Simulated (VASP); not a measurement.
Here is a VASP 6.6.1 calculation.

The input INCAR:

```
ALGO = Normal ; EDIFF = 1E-6
ENCUT = 500 ; GGA = CA
GGA_COMPAT = False ; ISIF = 2
ISMEAR = 0 ; LASPH = True
LCHARG = False ; LREAL = False
LWAVE = False ; NBANDS = 27
NELM = 120 ; PREC = Accurate
SIGMA = 0.01
```

The input KPOINTS:

```
Automatic mesh
0
Gamma
  3 3 2
  0.5 0.5 0.5
```

Contents of POSCAR:

```
BaHI
1.0
    4.8280000000      0.0000000000      0.0000000000
    0.0000000000      4.8280000000      0.0000000000
    0.0000000000      0.0000000000      7.8670000000
Ba H I
2 2 2
Direct
    0.0000000000      0.5000000000      0.1900000000
    0.5000000000      0.0000000000      0.8100000000
    0.0000000000      0.0000000000      0.0000000000
    0.5000000000      0.5000000000      0.0000000000
   -0.0041425021      0.5000000000      0.6800000000
    0.5000000000      0.0000000000      0.3200000000
```

Potentials or basis: VASP PAW LDA potentials, release 64 (Ba_sv, H, I).

Launch:

```bash
$ cat potpaw_LDA.64/Ba_sv/POTCAR potpaw_LDA.64/H/POTCAR potpaw_LDA.64/I/POTCAR > POTCAR
$ mpirun -np 1 vasp_std > vasp.out
```

(1) Estimate the band gap on the k mesh.

(2) Predict the pressure.

Results:

(1) 3.42 eV.

(2) -3.2 GPa.

Caveat: the cell stands under tension; spin-orbit coupling is left out, which moves the levels of the heavy elements; a shifted mesh leaves out Γ, where band edges can lie.

Run time: the LDA single point behind this (6 atoms in its input) needed 20 s (wall time) on one MPI rank of Intel Xeon (Emerald Rapids). The host was shared, so the time is rough.
